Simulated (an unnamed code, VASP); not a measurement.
## Two plane-wave programs on Si2W

The input INCAR:

```
  PREC = Accurate
  ENCUT = 600
  EDIFF = 1E-6
  ISMEAR = -1
  SIGMA = 0.05
  LREAL = False
  LASPH = True
  NELM = 150
  ALGO = Normal
  ISIF = 3
  LWAVE = False
  LCHARG = False
  LMAXMIX = 4
  LDAU = True
  LDAUTYPE = 2
  LDAUL = 2 -1
  LDAUU = 5 0
  LDAUJ = 0 0
  LDAUPRINT = 1
  GGA = PS
  IBRION = 2
  NSW = 60
  EDIFFG = -0.01
```

The input KPOINTS:

```
regular mesh
0
Gamma
  12 12 12
```

File POSCAR:

```
Si2W
1.0
   -1.6069000000      1.6069000000      3.9149500000
    1.6069000000     -1.6069000000      3.9149500000
    1.6069000000      1.6069000000     -3.9149500000
W Si
1 2
Direct
    0.0000000000      0.0000000000      0.0000000000
    0.6653000000      0.6653000000      0.0000000000
    0.3347000000      0.3347000000      0.0000000000
```

File input.yaml:

```yaml
crystal:
  lattice:
    - [-1.6069, 1.6069, 3.91495]
    - [1.6069, -1.6069, 3.91495]
    - [1.6069, 1.6069, -3.91495]
  atoms:
    - { symbol: W, position: [0.0, 0.0, 0.0] }
    - { symbol: Si, position: [0.6653, 0.6653, 0.0] }
    - { symbol: Si, position: [0.3347, 0.3347, 0.0] }
hamiltonian:
  xc: pbesol
  pseudopotentials: { kind: paw }
  hubbard: { sites: [{ species: W, l: d, u_eff: 5.0 }] }
kpoints:
  mp_grid: { grid: [12, 12, 12] }
scf:
  occupations: { method: fermi_dirac, width: 0.05 }
output:
  forces: true
  stress: true
  eigenvalues: true
relax:
  f_tol: 0.01
  max_steps: 40
  cell: { stress_tol: 0.05 }
```

Alike in both runs: task relaxation of cell and atoms; functional PBEsol; k mesh 12 × 12 × 12; occupations fermi-dirac, width 0.05 eV; no spin polarisation; Hubbard terms W d U = 5.0 eV.

|  | VASP | unnamed code |
| --- | --- | --- |
| version | VASP 6.6.1 | unnamed code |
| potentials or method | VASP PAW PBE potentials, release 64 (W_sv, Si) | unnamed-code PAW |
| plane-wave cutoff (eV) | 600 | 420 |
| valence electrons in the cell | 22 | 22 |

|  | VASP | unnamed code | unnamed code less VASP |
| --- | --- | --- | --- |
| gap on the k mesh at the Fermi level, each at its own relaxed structure (eV) | none | none | - |
| relaxed volume (Å³/atom) | 13.68 | 13.34 | -0.341 |
| relaxed length of the cell vector where the two differ most in proportion (Å) | 4.547 | 4.504 | -0.0423 |

VASP's potentials were made for PBE, not for PBEsol. The programs project onto different local orbitals, so the same U acts differently, and such runs can settle in different states. A gap of «none» marks a metal or a gap that the smearing closes.

Neither program's run includes spin-orbit coupling. Noted on the unnamed code's run: the plane-wave basis is chosen anew once the cell has moved, so the energies of steps on either side of that aren't comparable.

Cost of the runs:

|  | VASP | unnamed code |
| --- | --- | --- |
| wall time | not given | 21 s |
| run on | 1 core | 2 threads |
| processor | Intel Xeon 8259CL | Arm Neoverse V2 |
| launch command | `mpirun -np 1 vasp_std > vasp.out` | `dft run input.yaml --threads 2 --pin off --max-ram 5632MiB --backend cpu --events-out ev --progress --plain --runs-dir out` |

Each time is that of a single run on a host shared with other jobs, which can slow it. The unnamed code's time covers its whole relaxation, of 5 steps. The unnamed code was a development build.
